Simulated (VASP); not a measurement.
A run of VASP 6.6.1 is set up as follows.

INCAR

```
  ALGO = Normal
  EDIFF = 1E-6
  ENCUT = 500
  GGA = PE
  GGA_COMPAT = F
  ISIF = 2
  ISMEAR = 0
  LASPH = T
  LCHARG = F
  LREAL = F
  LWAVE = F
  NBANDS = 33
  NELM = 120
  PREC = Accurate
  SIGMA = 0.1
```

KPOINTS

```
k-points
0
Gamma
  4 4 4
```

Contents of POSCAR:

```
TaSi3
1.0
    5.1510370100      0.0000000000      0.0000000000
    0.0000000000      5.1510370100      0.0000000000
    0.0000000000      0.0000000000      5.1510370100
Ta Si
2 6
Direct
    0.5000000000      0.5000000000      0.5000000000
    0.0000000000      0.0000000000      0.0000000000
    0.5000000000      0.2500000000      0.0000000000
    0.5000000000      0.7500000000      0.0000000000
    0.2500000000      0.0000000000      0.5000000000
    0.7500000000      0.0000000000      0.5000000000
    0.0000000000      0.5000000000      0.2500000000
    0.0000000000      0.5000000000      0.7500000000
```

Potentials or basis: VASP PAW PBE potentials, release 64 (Ta_pv, Si).

Run with:

```bash
$ cat potpaw_PBE.64/Ta_pv/POTCAR potpaw_PBE.64/Si/POTCAR > POTCAR
$ mpirun -np 1 vasp_std > vasp.out
```

Task: Predict the pressure.

Result: -14.3 GPa.

Task: Estimate the band gap on the k mesh.

Result: Zero (band 23 reaches 7.92 eV, above the bottom of band 24 at 7.13 eV).

Caveat: spin-orbit coupling is left out, which moves the levels of the heavy elements.

The PBE single point behind this (8 atoms in its input) took 42 s on one MPI rank of Intel Xeon 6975P-C. The host was shared, so the time is rough.
